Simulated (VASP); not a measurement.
## CaF: relaxation of cell and atoms with PBE

Crystal: CaF.

```
Ca F
1.0
     3.78510    0.00000    0.00000
     0.00000    3.78510    0.00000
     0.00000    0.00000    5.40544
Ca F
2 2
Direct
  0.50000 0.50000 0.00000
  0.00000 0.00000 0.00000
  0.50000 0.50000 0.64238
  0.50000 0.50000 0.35762
```

The cell was generated, and may not be a known phase.

- Program: VASP 6.6.1
- Task: relaxation of cell and atoms
- Functional: PBE
- Potentials or basis: VASP PAW PBE potentials, release 64 (Ca_sv, F_h)
- Cutoff: 1350 eV
- k mesh: 4 × 4 × 4
- Occupations: gaussian, width 0.1 eV
- Spin: no spin polarisation
- Dipole correction: no
- Further INCAR settings: ALGO = Normal; EDIFF = 1e-07; IBRION = 2; EDIFFG = -0.04; NSW = 90; ISIF = 3

```json
{
 "Relaxed volume": "43.15 Å³/atom",
 "Relaxed cell": "a = 4.975 Å, b = 4.975 Å, c = 6.973 Å, α = 90.00°, β = 90.00°, γ = 90.00°",
 "Space group after relaxing (to 0.1 Å)": "P4/mmm (No. 123)",
 "Pressure after relaxing": "0.0 GPa",
 "Largest force after relaxing": "0.012 eV/Å",
 "Band gap on the k mesh": "zero (bands 17 and 18 overlap by 0.43 eV)"
}
```

Forces in eV/Å, atoms in the order of the input:
```
Ca   0.000  0.000  0.000
Ca   0.000  0.000  0.000
F    0.000  0.000  0.012
F    0.000  0.000 -0.012
```

Stress tensor (GPa, compression positive):
```
 0.07  0.00  0.00
 0.00  0.07  0.00
 0.00  0.00 -0.02
```

Final structure:
```
Ca F
1.0
     4.97513    0.00000    0.00000
     0.00000    4.97513    0.00000
     0.00000    0.00000    6.97257
Ca F
2 2
Direct
  0.50000 0.50000 0.00000
  0.00000 0.00000 0.00000
  0.50000 0.50000 0.70975
  0.50000 0.50000 0.29025
```

Levels at points of the mesh, in eV from the Fermi level:
```
           k point  band 13  band 14  band 15  band 16  band 17  band 18  band 19  band 20  band 21
(0.00, 0.00, 0.00)    -2.85    -2.72    -2.72    -2.04    -1.91     0.08     0.94     1.58     1.81
(0.50, 0.00, 0.00)    -2.93    -2.83    -2.72    -1.90    -0.39    -0.05     1.34     1.44     1.68
(0.50, 0.50, 0.00)    -2.93    -2.84    -2.84    -1.90     0.34     0.39     1.43     1.53     1.53
(0.00, 0.00, 0.50)    -2.94    -2.62    -2.62    -2.47    -1.97     0.09     0.94     1.75     2.25
(0.50, 0.00, 0.50)    -2.92    -2.81    -2.62    -2.46    -0.37    -0.02     1.34     1.39     1.75
(0.50, 0.50, 0.50)    -3.01    -2.72    -2.72    -2.45     0.37     0.39     1.45     1.52     1.52
```

Run time: 48 min on 1 thread of Intel(R) Xeon(R) Platinum 8259CL CPU @ 2.50GHz (Skylake/Cascade Lake), on a shared host, peak memory 0.52 GiB.

Caveat: the k points lie up to 0.32 Å⁻¹ apart in the final cell; the volume moved by over 15 % at a fixed basis, so the end points are rough.
